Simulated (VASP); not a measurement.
# TiO2 (P4_2/mnm) in VASP: single point with r2SCAN

Aim: the single point of TiO2 with r2SCAN.

Everything below comes from runs of VASP 6.6.1. Logs are shortened: lines on timing, memory, paths and dates and some standing lists are left out, and cuts for length are marked.

### Step 1. The cell of the first run

Symmetry: P4_2/mnm, No. 136, tetragonal system. Conventional cell: a = 4.644 Å, b = 4.644 Å, c = 2.964 Å, α = 90.00°, β = 90.00°, γ = 90.00°. Within 2.6 Å of Ti (site symmetry mmm) lie 6 O at 1.96 to 2.00 Å. O (site symmetry m2m) has 3 Ti at 1.96 to 2.00 Å and 1 O at 2.56 Å within 2.6 Å.

### Step 2. Single point, r2SCAN

Input file POSCAR:

```
TiO2
1.0
    4.6435666698      0.0000000000      0.0000000000
    0.0000000000      4.6435666698      0.0000000000
    0.0000000000      0.0000000000      2.9636457803
Ti O
2 4
Direct
    0.0000000000      0.0000000000      0.0000000000
    0.5000000000      0.5000000000      0.5000000000
    0.3051199248      0.3051199248      0.0000000000
    0.6948800752      0.6948800752      0.0000000000
    0.1948800752      0.8051199248      0.5000000000
    0.8051199248      0.1948800752      0.5000000000
```

Input file INCAR.step1:

```
SYSTEM = TiO2
  ALGO = Normal
  EDIFF = 1E-5
  ENCUT = 660
  GGA = PE
  GGA_COMPAT = .FALSE.
  ISMEAR = 0
  LASPH = .TRUE.
  LCHARG = .FALSE.
  LREAL = .FALSE.
  LWAVE = .TRUE.
  NBANDS = 33
  NELM = 120
  PREC = Accurate
  SIGMA = 0.02
```

Input file INCAR.step2:

```
SYSTEM = TiO2
  ALGO = Normal
  EDIFF = 1E-6
  ENCUT = 660
  GGA_COMPAT = .FALSE.
  ISIF = 2
  ISMEAR = 0
  ISTART = 1
  LASPH = .TRUE.
  LCHARG = .TRUE.
  LELF = .TRUE.
  LMIXTAU = .TRUE.
  LREAL = .FALSE.
  LVHAR = .TRUE.
  LWAVE = .FALSE.
  METAGGA = R2SCAN
  NBANDS = 33
  NELM = 120
  PREC = Accurate
  SIGMA = 0.02
```

Input file KPOINTS:

```
k-points
0
G
  6 6 10
  0 0 0
```

Potentials or basis: VASP PAW PBE potentials, release 64 (Ti_sv, O).

On the command line:

```sh
> cat potpaw_PBE.64/Ti_sv/POTCAR potpaw_PBE.64/O/POTCAR > POTCAR
> cp INCAR.step1 INCAR
> mpirun -np 1 vasp_std > vasp.out
> cp INCAR.step2 INCAR
> mpirun -np 1 vasp_std > vasp.out
```

OUTCAR:

```text
SYSTEM = TiO2
   EDIFF = 1E-6
   ENCUT = 660
   ISIF = 2
   ISMEAR = 0
   ISTART = 1
   LASPH = .TRUE.
   LREAL = .FALSE.
   METAGGA = R2SCAN
   NELM = 120
   PREC = Accurate

 ion  position               nearest neighbor table
   1  0.000  0.000  0.000-   5 1.96   6 1.96   5 1.96   6 1.96   3 2.00   4 2.00
   2  0.500  0.500  0.500-   3 1.96   4 1.96   3 1.96   4 1.96   5 2.00   6 2.00
   3  0.305  0.305  0.000-   2 1.96   2 1.96   1 2.00
   4  0.695  0.695  0.000-   2 1.96   2 1.96   1 2.00
   5  0.195  0.805  0.500-   1 1.96   1 1.96   2 2.00
   6  0.805  0.195  0.500-   1 1.96   1 1.96   2 2.00

  LATTYP: Found a simple tetragonal cell.
 ALAT       =     4.6435666698
 C/A-ratio  =     0.6382261720

  Lattice vectors:

 A1 = (   4.6435666698,   0.0000000000,   0.0000000000)
 A2 = (   0.0000000000,   4.6435666698,   0.0000000000)
 A3 = (   0.0000000000,   0.0000000000,   2.9636457803)

Analysis of symmetry for initial positions (statically):
=====================================================================
 Subroutine PRICEL returns:
 Original cell was already a primitive cell.

 Routine SETGRP: Setting up the symmetry group for a
 simple tetragonal supercell.

 Subroutine GETGRP returns: Found 16 space group operations
 (whereof  8 operations were pure point group operations)
 out of a pool of 16 trial point group operations.

The static configuration has the point symmetry D_2h.
 The point group associated with its full space group is D_4h.

Analysis of symmetry for dynamics (positions and initial velocities):
=====================================================================
 Subroutine PRICEL returns:
 Original cell was already a primitive cell.

 Routine SETGRP: Setting up the symmetry group for a
 simple tetragonal supercell.

 Subroutine GETGRP returns: Found 16 space group operations
 (whereof  8 operations were pure point group operations)
 out of a pool of 16 trial point group operations.

The dynamic configuration has the point symmetry D_2h.
 The point group associated with its full space group is D_4h.

 Subroutine INISYM returns: Found 16 space group operations
 (whereof  8 operations are pure point group operations),
 and found     1 'primitive' translations

----------------------------------------------------------------------------------------

                                     Primitive cell

  volume of cell :      63.9042

  direct lattice vectors                    reciprocal lattice vectors
     4.643566670  0.000000000  0.000000000     0.215351705  0.000000000  0.000000000
     0.000000000  4.643566670  0.000000000     0.000000000  0.215351705  0.000000000
     0.000000000  0.000000000  2.963645780     0.000000000  0.000000000  0.337422241

  length of vectors
     4.643566670  4.643566670  2.963645780     0.215351705  0.215351705  0.337422241

  position of ions in fractional coordinates (direct lattice)
     0.000000000  0.000000000  0.000000000
     0.500000000  0.500000000  0.500000000
     0.305119925  0.305119925  0.000000000
     0.694880075  0.694880075  0.000000000
     0.194880075  0.805119925  0.500000000
     0.805119925  0.194880075  0.500000000

  ion indices of the primitive-cell ions
   primitive index   ion index
                 1           1
                 2           2
                 3           3
                 4           4
                 5           5
                 6           6

----------------------------------------------------------------------------------------

 KPOINTS: k-points

Automatic generation of k-mesh.
 Grid dimensions read from file:
 generate k-points for:    6    6   10

 Generating k-lattice:

  Cartesian coordinates                     Fractional coordinates (reciprocal lattice)
     0.035891951  0.000000000  0.000000000     0.166666667  0.000000000  0.000000000
     0.000000000  0.035891951  0.000000000     0.000000000  0.166666667  0.000000000
     0.000000000  0.000000000  0.033742224     0.000000000  0.000000000  0.100000000

  Length of vectors
     0.035891951  0.035891951  0.033742224

  Shift w.r.t. Gamma in fractional coordinates (k-lattice)
     0.000000000  0.000000000  0.000000000

 Subroutine IBZKPT returns following result:
 ===========================================

 Found     60 irreducible k-points:

 Following reciprocal coordinates:
            Coordinates               Weight
  0.000000  0.000000  0.000000      1.000000
  0.166667  0.000000  0.000000      4.000000
  0.333333  0.000000  0.000000      4.000000
  0.500000  0.000000  0.000000      2.000000
  0.166667  0.166667  0.000000      4.000000
  0.333333  0.166667  0.000000      8.000000
[... 16 lines left out ...]
  0.333333  0.000000  0.200000      8.000000
  0.500000  0.000000  0.200000      4.000000
 [... further k-points ...]
   k-points           NKPTS =     60   k-points in BZ     NKDIM =     60   number of bands    NBANDS=     33
   number of dos      NEDOS =    301   number of ions     NIONS =      6
   total plane-waves  NPLWV =  44800
   dimension x,y,z NGX =    40 NGY =   40 NGZ =   28
   dimension x,y,z NGXF=    80 NGYF=   80 NGZF=   56
   ions per type =               2   4
   NGX,Y,Z   is equivalent  to a cutoff of  14.32, 14.32, 15.71 a.u.
   NGXF,Y,Z  is equivalent  to a cutoff of  28.64, 28.64, 31.41 a.u.
 SYSTEM =  TiO2
   PREC   = accura    normal or accurate (medium, high low for compatibility)
   ISTART =      1    job   : 0-new  1-cont  2-samecut
   ICHARG =      0    charge: 1-file 2-atom 10-const
   ISPIN  =      1    spin polarized calculation?
   LNONCOLLINEAR =      F non collinear calculations
   LSORBIT =      F    spin-orbit coupling
   LASPH  =      T    aspherical Exc in radial PAW
   ENCUT  =  660.0 eV  48.51 Ry    6.96 a.u.   9.73  9.73  6.21*2*pi/ulx,y,z
   NELM   =    120;   NELMIN=  2; NELMDL=  0     # of ELM steps
   EDIFF  = 0.1E-05   stopping-criterion for ELM
   LREAL  =      F    real-space projection
   EDIFFG = 0.1E-04   stopping-criterion for IOM
   NSW    =      0    number of steps for IOM
   IBRION =     -1    ionic relax: 0-MD 1-quasi-New 2-CG
   NFREE  =      0    steps in history (QN), initial steepest desc. (CG)
   ISIF   =      2    stress and relaxation
   ISYM   =      2    0-nonsym 1-usesym 2-fastsym
   POTIM  = 0.5000    time-step for ionic-motion
   TEBEG  =    0.0;   TEEND  =   0.0 temperature during run
   PSTRESS=    0.0 pullay stress
   NELECT =      48.0000    total number of electrons
   NUPDOWN=      -1.0000    fix difference up-down
   EMIN   =  10.00;   EMAX   =-10.00  energy-range for DOS
   EFERMI =   0.00;   METHOD = LEGACY
   ISMEAR =     0;   SIGMA  =   0.02  broadening in eV -4-tet -1-fermi 0-gaus
   EFERMI_NEDOS =   21; number of points for ismear=-14 and -15
   IALGO  =     38    algorithm
   IMIX   =      4    mixing-type and parameters
     AMIX     =   0.40;   BMIX     =  1.00
     AMIX_MAG =   1.60;   BMIX_MAG =  1.00
  volume/ion in A,a.u.               =      10.65        71.87
  Fermi-wavevector in a.u.,A,eV,Ry     =   1.488145  2.812187 30.131144  2.214577
  Thomas-Fermi vector in A             =   2.601217
   LORBIT       =      0    0 simple, 1 ext, 2 COOP (PROOUT), +10 PAW based schemes
   METAGGA = R2SCAN    functional components
   LHFCALC =     F    Hartree Fock is set to
   AEXX    =    0.0000 exact exchange contribution
   IVDW    =     0    specifies the selected vdW correction
   LEPSILON=     F    determine dielectric tensor
   LRPA    =     F    only Hartree local field effects (RPA)
 non-spin polarized calculation
 Gauss-broadening in eV      SIGMA  =   0.02
  energy-cutoff  :      660.00
  volume of cell :       63.90
 maximum number of plane-waves:      2496
 NGX is ok and might be reduce to    40
   NGX = 19   NGY = 19   NGZ = 13

 number of electron      47.9999988 magnetization

 Free energy of the ion-electron system (eV)
  ---------------------------------------------------
  ext. energy  EPLUGINS =         0.00000000
  ---------------------------------------------------
  free energy    TOTEN  =       -69.80286194 eV

  energy without entropy =      -69.80286194  energy(sigma->0) =      -69.80286194

 E-fermi :   4.4946     XC(G=0): -12.0163

 val. band max:        4.2664996431   @ k =   0.0000   0.0000   0.0000
 cond. band min:       6.4632871025   @ k =   0.0000   0.0000   0.0000
 fundamental gap:      2.1967874594
 Fermi energy:         4.4945623570

 k-point     1 :       0.0000    0.0000    0.0000
  band No.  band energies     occupation
      1     -54.9297      2.00000
      2     -54.9142      2.00000
      3     -30.1727      2.00000
      4     -30.1727      2.00000
      5     -30.0112      2.00000
      6     -30.0112      2.00000
[... 25 lines left out ...]
     32      11.1018      0.00000
     33      11.1018      0.00000

 k-point     2 :       0.1667    0.0000    0.0000
  band No.  band energies     occupation
      1     -54.9286      2.00000
      2     -54.9153      2.00000
      3     -30.1643      2.00000
      4     -30.1636      2.00000
      5     -30.0212      2.00000
      6     -30.0205      2.00000
[... 25 lines left out ...]
     32      11.0112      0.00000
     33      11.0298      0.00000

 k-point     3 :       0.3333    0.0000    0.0000
  band No.  band energies     occupation
      1     -54.9258      2.00000
      2     -54.9181      2.00000
      3     -30.1425      2.00000
      4     -30.1407      2.00000
      5     -30.0459      2.00000
      6     -30.0441      2.00000
[... 25 lines left out ...]
     32      10.8297      0.00000
     33      10.8653      0.00000

 k-point     4 :       0.5000    0.0000    0.0000
  band No.  band energies     occupation
      1     -54.9219      2.00000
      2     -54.9219      2.00000
      3     -30.1244      2.00000
      4     -30.1244      2.00000
      5     -30.0631      2.00000
      6     -30.0631      2.00000
[... 673 lines left out ...]
     32      10.3927      0.00000
     33      10.6037      0.00000

 k-point    23 :       0.3333    0.0000    0.2000
  band No.  band energies     occupation
      1     -54.9116      2.00000
      2     -54.9053      2.00000
      3     -30.1422      2.00000
      4     -30.1240      2.00000
      5     -30.1006      2.00000
      6     -30.0884      2.00000
[... 25 lines left out ...]
     32       9.9887      0.00000
     33      10.6075      0.00000

 k-point    24 :       0.5000    0.0000    0.2000
  band No.  band energies     occupation
      1     -54.9084      2.00000
      2     -54.9084      2.00000
      3     -30.1350      2.00000
      4     -30.1350      2.00000
      5     -30.0837      2.00000
      6     -30.0837      2.00000
[... 25 lines left out ...]
     32       9.7754      0.00000
     33      10.9738      0.00000

 [... further k-points ...]

------------------------ aborting loop because EDIFF is reached ----------------------------------------

  FORCE on cell =-STRESS in cart. coord.  units (eV):
  Direction    XX          YY          ZZ          XY          YZ          ZX
  --------------------------------------------------------------------------------------
  -------------------------------------------------------------------------------------
  Total       -1.8572395     -1.8572395     -1.4457077     -0.0000000      0.0000000      0.0000000
  in kB      -46.5638447    -46.5638447    -36.2461118     -0.0000000      0.0000000      0.0000000
  external PRESSURE =     -43.1246004 kB  Pullay stress =       0.0000000 kB

 VOLUME and BASIS-vectors are now :
 -----------------------------------------------------------------------------
  energy-cutoff  :      660.00
  volume of cell :       63.90
      direct lattice vectors                 reciprocal lattice vectors
     4.643566670  0.000000000  0.000000000     0.215351705  0.000000000  0.000000000
     0.000000000  4.643566670  0.000000000     0.000000000  0.215351705  0.000000000
     0.000000000  0.000000000  2.963645780     0.000000000  0.000000000  0.337422241

 POSITION                                       TOTAL-FORCE (eV/Angst)
 -----------------------------------------------------------------------------------
      0.00000      0.00000      0.00000         0.000000      0.000000      0.000000
      2.32178      2.32178      1.48182         0.000000      0.000000      0.000000
      1.41684      1.41684      0.00000         0.017417      0.017417     -0.000000
      3.22672      3.22672      0.00000        -0.017417     -0.017417      0.000000
      0.90494      3.73863      1.48182        -0.017417      0.017417     -0.000000
      3.73863      0.90494      1.48182         0.017417     -0.017417      0.000000
 -----------------------------------------------------------------------------------
    total drift:                                0.000000     -0.000000      0.000000

  FREE ENERGIE OF THE ION-ELECTRON SYSTEM (eV)
  ---------------------------------------------------
  free  energy   TOTEN  =       -69.8028619394 eV

  energy  without entropy=      -69.8028619394  energy(sigma->0) =      -69.80286194
```

Wall time 14 min (1 thread of Oxide Virtual Turin-like, shared host); peak memory 0.28 GiB.

Results:

```yaml
Free_energy: -69.8029 eV
Pressure: -4.3 GPa
Largest_force: 0.025 eV/Å
Band_gap_on_the_k_mesh: 2.20 eV
```

Forces in eV/Å, atoms in the order of the input:
```
Ti   0.000  0.000  0.000
Ti   0.000  0.000  0.000
O    0.017  0.017  0.000
O   -0.017 -0.017  0.000
O   -0.017  0.017  0.000
O    0.017 -0.017  0.000
```

Stress tensor (GPa, compression positive):
```
-4.66  0.00  0.00
 0.00 -4.66  0.00
 0.00  0.00 -3.62
```

Levels at points of the mesh, in eV from the valence-band top:
```
           k point  band 21  band 22  band 23  band 24  band 25  band 26  band 27  band 28
(0.00, 0.00, 0.00)    -0.73    -0.47    -0.47     0.00     2.20     2.51     2.77     2.84
(0.50, 0.00, 0.00)    -1.62    -1.62    -0.74    -0.74     2.86     2.86     3.33     3.33
(0.50, 0.50, 0.00)    -1.33    -1.33    -1.10    -1.10     2.23     2.23     2.86     2.86
(0.00, 0.00, 0.50)    -2.27    -2.27    -1.46    -1.46     3.24     3.24     3.55     3.55
(0.50, 0.00, 0.50)    -2.02    -2.02    -1.04    -1.04     2.26     2.26     3.57     3.57
(0.50, 0.50, 0.50)    -1.24    -1.24    -0.71    -0.71     2.90     2.90     3.53     3.53
```

Caveat: the cell stands under tension; the PAW data sets were made with another functional, which shifts forces and pressure a little.
